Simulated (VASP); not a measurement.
# Cu2O (Pn-3m) in VASP: single point with PBE+U

Aim: the single point of Cu2O with PBE+U.

Program: VASP 6.6.1. These are calculated values, not measurements. Logs are shortened: lines on timing, memory, paths and dates and some standing lists are left out, and cuts for length are marked.

## Step 1: The cell of the first run

Symmetry: Pn-3m, No. 224, cubic system. Conventional cell: a = 4.299 Å, b = 4.299 Å, c = 4.299 Å, α = 90.00°, β = 90.00°, γ = 90.00°. Cu (site symmetry -3m) has 2 O at 1.86 Å within 2.5 Å. O (site symmetry -43m) has 4 Cu at 1.86 Å within 2.5 Å.

## Step 2: Single point, PBE+U, non-collinear spin, zero start, spin-orbit coupling

File INCAR:

```
  PREC = Accurate
  ENCUT = 600
  EDIFF = 1E-6
  ISMEAR = 0
  SIGMA = 0.05
  LREAL = False
  LASPH = True
  NELM = 200
  ALGO = Normal
  ISIF = 2
  LWAVE = False
  LCHARG = True
  MAGMOM = 0 0 0 0 0 0 0 0 0 0 0 0 0 0 0 0 0 0
  LORBIT = 11
  LSORBIT = True
  GGA_COMPAT = False
  LORBMOM = True
  LMAXMIX = 4
  LDAU = True
  LDAUTYPE = 2
  LDAUL = 2 -1
  LDAUU = 4 0
  LDAUJ = 0 0
  LDAUPRINT = 1
  GGA = PE
  LVHAR = True
  NBANDS = 72
  KPAR = 4
```

File KPOINTS:

```
Automatic mesh
0
Gamma
  8 8 8
```

File POSCAR:

```
Cu2O
1.0
    4.2986203550      0.0000000000      0.0000000000
    0.0000000000      4.2986203550      0.0000000000
    0.0000000000      0.0000000000      4.2986203550
Cu O
4 2
Direct
    0.2500000000      0.2500000000      0.2500000000
    0.2500000000      0.7500000000      0.7500000000
    0.7500000000      0.7500000000      0.2500000000
    0.7500000000      0.2500000000      0.7500000000
    0.0000000000      0.0000000000      0.0000000000
    0.5000000000      0.5000000000      0.5000000000
```

Potentials or basis: VASP PAW PBE potentials, release 64 (Cu, O).

On the command line:

```sh
> cat potpaw_PBE.64/Cu/POTCAR potpaw_PBE.64/O/POTCAR > POTCAR
> mpirun -np 4 vasp_ncl > vasp.out
```

OUTCAR:

```text
PREC = Accurate
   ENCUT = 600
   EDIFF = 1E-6
   ISMEAR = 0
   LREAL = False
   LASPH = True
   NELM = 200
   ISIF = 2
   LORBIT = 11
   LSORBIT = True
   GGA = PE

 ion  position               nearest neighbor table
   1  0.250  0.250  0.250-   5 1.86   6 1.86
   2  0.250  0.750  0.750-   5 1.86   6 1.86
   3  0.750  0.750  0.250-   5 1.86   6 1.86
   4  0.750  0.250  0.750-   5 1.86   6 1.86
   5  0.000  0.000  0.000-   1 1.86   2 1.86   3 1.86   4 1.86
   6  0.500  0.500  0.500-   1 1.86   2 1.86   3 1.86   4 1.86

  LATTYP: Found a simple cubic cell.
 ALAT       =     4.2986203550

  Lattice vectors:

 A1 = (   4.2986203550,   0.0000000000,   0.0000000000)
 A2 = (   0.0000000000,   4.2986203550,   0.0000000000)
 A3 = (   0.0000000000,   0.0000000000,   4.2986203550)

Analysis of symmetry for initial positions (statically):
=====================================================================
 Subroutine PRICEL returns:
 Original cell was already a primitive cell.

 Routine SETGRP: Setting up the symmetry group for a
 simple cubic supercell.

 Subroutine GETGRP returns: Found 48 space group operations
 (whereof 24 operations were pure point group operations)
 out of a pool of 48 trial point group operations.

The static configuration has the point symmetry T_d .
 The point group associated with its full space group is O_h .

Analysis of symmetry for dynamics (positions and initial velocities):
=====================================================================
 Subroutine PRICEL returns:
 Original cell was already a primitive cell.

 Routine SETGRP: Setting up the symmetry group for a
 simple cubic supercell.

 Subroutine GETGRP returns: Found 48 space group operations
 (whereof 24 operations were pure point group operations)
 out of a pool of 48 trial point group operations.

The dynamic configuration has the point symmetry T_d .
 The point group associated with its full space group is O_h .

Analysis of structural, dynamic, and magnetic symmetry:
=====================================================================
 Subroutine PRICEL returns:
 Original cell was already a primitive cell.

 Routine SETGRP: Setting up the symmetry group for a
 simple cubic supercell.

 Subroutine GETGRP returns: Found 48 space group operations
 (whereof 24 operations were pure point group operations)
 out of a pool of 48 trial point group operations.

The overall configuration has the point symmetry T_d .
 The point group associated with its full space group is O_h .

[... 2110 lines left out ...]

 # of ion     p       d       tot
 ----------------------------------------
  1        -0.000  -0.000  -0.000
  2         0.000  -0.000  -0.000
  3        -0.000   0.000   0.000
  4        -0.000   0.000   0.000
  5         0.000   0.000   0.000
  6        -0.000   0.000  -0.000
 ----------------------------------------
           -0.000  -0.000  -0.000

 orbital moment (y)

 # of ion     p       d       tot
 ----------------------------------------
  1        -0.000   0.000   0.000
  2         0.000   0.000   0.000
  3         0.000  -0.000  -0.000
  4        -0.000   0.000  -0.000
  5         0.000   0.000   0.000
  6         0.000   0.000   0.000
 ----------------------------------------
           -0.000  -0.000  -0.000

 orbital moment (z)

 # of ion     p       d       tot
 ----------------------------------------
  1         0.000   0.000   0.000
  2         0.000  -0.000  -0.000
  3         0.000  -0.000  -0.000
  4        -0.000   0.000   0.000
  5         0.000   0.000   0.000
  6         0.000   0.000   0.000
 ----------------------------------------
            0.000  -0.000  -0.000

 Spin-Orbit-Coupling matrix elements

 Ion:    1  E_soc:     -0.0110942
 l=   1
     0.0000000    -0.0001937    -0.0001937
    -0.0001937     0.0000000    -0.0001937
    -0.0001937    -0.0001937     0.0000000
 l=   2
     0.0000000    -0.0004134     0.0000000    -0.0004134    -0.0012420
    -0.0004134     0.0000000    -0.0009315    -0.0004134    -0.0003105
     0.0000000    -0.0009315     0.0000000    -0.0009315     0.0000000
    -0.0004134    -0.0004134    -0.0009315     0.0000000    -0.0003105
    -0.0012420    -0.0003105     0.0000000    -0.0003105     0.0000000
 l=   3
     0.0000000     0.0000000     0.0000000     0.0000000     0.0000000     0.0000000     0.0000000
     0.0000000     0.0000000     0.0000000     0.0000000     0.0000000     0.0000000     0.0000000
     0.0000000     0.0000000     0.0000000     0.0000000     0.0000000     0.0000000     0.0000000
     0.0000000     0.0000000     0.0000000     0.0000000     0.0000000     0.0000000     0.0000000
[... 89 lines left out ...]
 l=   2
     0.0000000     0.0000000     0.0000000     0.0000000     0.0000000
     0.0000000     0.0000000     0.0000000     0.0000000     0.0000000
     0.0000000     0.0000000     0.0000000     0.0000000     0.0000000
     0.0000000     0.0000000     0.0000000     0.0000000     0.0000000
     0.0000000     0.0000000     0.0000000     0.0000000     0.0000000
 l=   3
     0.0000000     0.0000000     0.0000000     0.0000000     0.0000000     0.0000000     0.0000000
     0.0000000     0.0000000     0.0000000     0.0000000     0.0000000     0.0000000     0.0000000
     0.0000000     0.0000000     0.0000000     0.0000000     0.0000000     0.0000000     0.0000000
     0.0000000     0.0000000     0.0000000     0.0000000     0.0000000     0.0000000     0.0000000
     0.0000000     0.0000000     0.0000000     0.0000000     0.0000000     0.0000000     0.0000000
     0.0000000     0.0000000     0.0000000     0.0000000     0.0000000     0.0000000     0.0000000
     0.0000000     0.0000000     0.0000000     0.0000000     0.0000000     0.0000000     0.0000000

 total charge

# of ion       s       p       d       tot
------------------------------------------
    1        0.398   0.296   9.355  10.049
    2        0.398   0.296   9.355  10.049
    3        0.398   0.296   9.355  10.049
    4        0.398   0.296   9.355  10.049
    5        1.539   3.464   0.000   5.002
    6        1.539   3.464   0.000   5.002
--------------------------------------------------
tot          4.670   8.111  37.420  50.201

 magnetization (x)

# of ion       s       p       d       tot
------------------------------------------
    1        0.000   0.000  -0.000  -0.000
    2       -0.000  -0.000  -0.000  -0.000
    3        0.000  -0.000   0.000  -0.000
    4       -0.000   0.000  -0.000  -0.000
    5        0.000  -0.000   0.000  -0.000
    6        0.000  -0.000   0.000  -0.000
--------------------------------------------------
tot          0.000  -0.000  -0.000  -0.000

 magnetization (y)

# of ion       s       p       d       tot
------------------------------------------
    1        0.000  -0.000  -0.000  -0.000
    2        0.000   0.000   0.000   0.000
    3       -0.000   0.000   0.000   0.000
    4        0.000  -0.000   0.000   0.000
    5       -0.000   0.000   0.000   0.000
    6       -0.000   0.000   0.000   0.000
--------------------------------------------------
tot         -0.000   0.000   0.000   0.000

 magnetization (z)

# of ion       s       p       d       tot
------------------------------------------
    1        0.000   0.000   0.000   0.000
    2        0.000  -0.000   0.000   0.000
    3       -0.000  -0.000   0.000  -0.000
    4        0.000  -0.000  -0.000   0.000
    5       -0.000   0.000   0.000   0.000
    6       -0.000   0.000   0.000   0.000
--------------------------------------------------
tot         -0.000   0.000   0.000   0.000
```

Run time: 4.3 min. Hardware: 4 MPI ranks of Oxide Virtual Turin-like, shared host; peak memory 0.58 GiB.

Results:

```
Free energy                                           : -22.3457 eV
Pressure                                              : -0.3 GPa
Net moment                                            : 0.00 μB per cell
Valence electrons inside the program's atomic spheres : Cu 10.05; O 5.00
```

Moments on the atoms (μB; x, y, z):
```
Cu  0.00 0.00 0.00
Cu  0.00 0.00 0.00
Cu  0.00 0.00 0.00
Cu  0.00 0.00 0.00
O   0.00 0.00 0.00
O   0.00 0.00 0.00
```

The state reached can hang on the start; a lower one may exist.
